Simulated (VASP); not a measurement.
# AlNi (Pm-3m) in VASP: further runs, part 2 of 2

VASP 6.6.1. Earlier steps stand in the parts before.

## (3) Single point, PBEsol

This run uses another cell than the first one, of 11.72 Å³/atom.

Input file INCAR:

```
SYSTEM = AlNi
PREC     = Accurate       ! precision mode
ENCUT    = 600            ! plane-wave cutoff, eV
EDIFF    = 1E-6           ! SCF threshold, eV
ISMEAR   = 0              ! smearing method
SIGMA    = 0.1            ! smearing width, eV
LREAL    = .FALSE.        ! projectors in reciprocal space
LASPH    = .TRUE.         ! aspherical terms in the spheres
NELM     = 120            ! most SCF steps
ALGO     = Normal         ! electronic algorithm
ISIF     = 2              ! what is computed and relaxed
LWAVE    = .FALSE.        ! write WAVECAR
LCHARG   = .FALSE.        ! write CHGCAR
GGA      = PS             ! functional
NBANDS   = 14             ! bands
GGA_COMPAT= .FALSE.
```

Input file KPOINTS:

```
Automatic mesh
0
G
  14 14 14
  0 0 0
```

Input file POSCAR:

```
AlNi
1.0
    2.8620229932      0.0000000000      0.0000000000
    0.0000000000      2.8620229932      0.0000000000
    0.0000000000      0.0000000000      2.8620229932
Ni Al
1 1
Direct
    0.0000000000      0.0000000000      0.0000000000
    0.5000000000      0.5000000000      0.5000000000
```

Potentials or basis: VASP PAW PBE potentials, release 64 (Ni, Al).

Started as:

```
> cat potpaw_PBE.64/Ni/POTCAR potpaw_PBE.64/Al/POTCAR > POTCAR
> mpirun -np 1 vasp_std > vasp.out
```

OUTCAR:

```text
SYSTEM = AlNi
   PREC = Accurate
   ENCUT = 600
   EDIFF = 1E-6
   ISMEAR = 0
   LREAL = .FALSE.
   LASPH = .TRUE.
   NELM = 120
   ISIF = 2
   GGA = PS

 ion  position               nearest neighbor table
   1  0.000  0.000  0.000-   2 2.48   2 2.48   2 2.48   2 2.48   2 2.48   2 2.48   2 2.48   2 2.48

   2  0.500  0.500  0.500-   1 2.48   1 2.48   1 2.48   1 2.48   1 2.48   1 2.48   1 2.48   1 2.48

  LATTYP: Found a simple cubic cell.
 ALAT       =     2.8620229932

  Lattice vectors:

 A1 = (   2.8620229932,   0.0000000000,   0.0000000000)
 A2 = (   0.0000000000,   2.8620229932,   0.0000000000)
 A3 = (   0.0000000000,   0.0000000000,   2.8620229932)

Analysis of symmetry for initial positions (statically):
=====================================================================
 Subroutine PRICEL returns:
 Original cell was already a primitive cell.

 Routine SETGRP: Setting up the symmetry group for a
 simple cubic supercell.

 Subroutine GETGRP returns: Found 48 space group operations
 (whereof 48 operations were pure point group operations)
 out of a pool of 48 trial point group operations.

[... 177 lines left out ...]
      6       8.5772      2.00000
      7      15.7414      0.00000
      8      15.7414      0.00000
      9      15.7414      0.00000
     10      18.3708      0.00000
     11      18.3708      0.00000
     12      24.2465      0.00000
     13      31.2915      0.00000
     14      31.2915      0.00000
[... 377 lines left out ...]
      1       1.9593      2.00000
      2       5.8340      2.00000
      3       7.2236      2.00000
      4       7.7755      2.00000
      5       8.0334      2.00000
      6       8.3800      2.00000
      7      10.0596      1.69500
      8      13.9713      0.00000
      9      18.0730      0.00000
     10      19.4337      0.00000
     11      21.8679      0.00000
     12      24.1730      0.00000
     13      26.4432      0.00000
     14      27.9702      0.00000

 [... further k-points ...]

------------------------ aborting loop because EDIFF is reached ----------------------------------------

  FORCE on cell =-STRESS in cart. coord.  units (eV):
  Direction    XX          YY          ZZ          XY          YZ          ZX
  --------------------------------------------------------------------------------------
  -------------------------------------------------------------------------------------
  Total        0.0313722      0.0313722      0.0313722      0.0000000     -0.0000000      0.0000000
  in kB        2.1440537      2.1440537      2.1440537      0.0000000     -0.0000000      0.0000000
  external PRESSURE =       2.1440537 kB  Pullay stress =       0.0000000 kB

 VOLUME and BASIS-vectors are now :
 -----------------------------------------------------------------------------
  energy-cutoff  :      600.00
  volume of cell :       23.44
      direct lattice vectors                 reciprocal lattice vectors
     2.862022993  0.000000000  0.000000000     0.349403203  0.000000000  0.000000000
     0.000000000  2.862022993  0.000000000     0.000000000  0.349403203  0.000000000
     0.000000000  0.000000000  2.862022993     0.000000000  0.000000000  0.349403203

 POSITION                                       TOTAL-FORCE (eV/Angst)
 -----------------------------------------------------------------------------------
      0.00000      0.00000      0.00000         0.000000      0.000000      0.000000
      1.43101      1.43101      1.43101         0.000000      0.000000      0.000000
 -----------------------------------------------------------------------------------
    total drift:                                0.000000      0.000000      0.000000

  FREE ENERGIE OF THE ION-ELECTRON SYSTEM (eV)
  ---------------------------------------------------
  free  energy   TOTEN  =       -11.5869928337 eV

  energy  without entropy=      -11.5819446098  energy(sigma->0) =      -11.58446872
```

OSZICAR:

```text
N       E                     dE             d eps       ncg     rms          rms(c)
DAV:   1     0.447079764247E+02    0.44708E+02   -0.60338E+03  3392   0.111E+03
DAV:   2    -0.111413804741E+02   -0.55849E+02   -0.50602E+02  3600   0.195E+02
DAV:   3    -0.132033922266E+02   -0.20620E+01   -0.20369E+01  4242   0.409E+01
DAV:   4    -0.132314847562E+02   -0.28093E-01   -0.28085E-01  4076   0.429E+00
DAV:   5    -0.132323304038E+02   -0.84565E-03   -0.84563E-03  4334   0.813E-01    0.128E+01
DAV:   6    -0.152374524751E+02   -0.20051E+01   -0.50570E+01  3924   0.101E+02    0.162E+01
DAV:   7    -0.116191216708E+02    0.36183E+01   -0.14610E+01  3966   0.595E+01    0.110E+00
DAV:   8    -0.116020670311E+02    0.17055E-01   -0.30690E-01  4254   0.595E+00    0.100E+00
DAV:   9    -0.115874294565E+02    0.14638E-01   -0.43547E-02  4320   0.267E+00    0.214E-01
DAV:  10    -0.115869914904E+02    0.43797E-03   -0.18691E-03  4518   0.592E-01    0.767E-02
DAV:  11    -0.115869941245E+02   -0.26342E-05   -0.57417E-05  4084   0.580E-02    0.151E-02
DAV:  12    -0.115869930658E+02    0.10587E-05   -0.59968E-06  4168   0.351E-02    0.331E-03
DAV:  13    -0.115869928337E+02    0.23217E-06   -0.14923E-07  2112   0.483E-03
   1 F= -.11586993E+02 E0= -.11584469E+02  d E =-.504822E-02
```

Run time: 21 s. Hardware: 1 thread of Intel Xeon 8481C, shared host; peak memory 0.18 GiB.

Results:

| Property | Result |
| --- | --- |
| Free energy | -11.5870 eV |
| Pressure | 0.2 GPa |
| Band gap on the k mesh | zero (an odd number of electrons rules out a gap without spin polarisation) |

Levels at points of the mesh, in eV from the Fermi level:
| k point | band 3 | band 4 | band 5 | band 6 | band 7 | band 8 | band 9 | band 10 | band 11 | band 12 |
| --- | --- | --- | --- | --- | --- | --- | --- | --- | --- | --- |
| (0.00, 0.00, 0.00) | -3.30 | -1.55 | -1.55 | -1.55 | 5.61 | 5.61 | 5.61 | 8.24 | 8.24 | 14.11 |
| (0.50, 0.00, 0.00) | -2.81 | -2.28 | -2.28 | -1.46 | -0.63 | 8.35 | 10.12 | 10.12 | 11.13 | 11.13 |
| (0.50, 0.50, 0.00) | -2.90 | -2.90 | -2.11 | -2.11 | -1.01 | 1.52 | 2.62 | 12.54 | 15.31 | 15.31 |
| (0.50, 0.50, 0.50) | -4.17 | -0.98 | -0.98 | 1.99 | 1.99 | 1.99 | 3.93 | 4.59 | 4.59 | 4.59 |

Caveat: the PAW data sets were made with another functional, which shifts forces and pressure a little. Spin polarisation is off, so any magnetic state and its effect on volume and gap are missing.
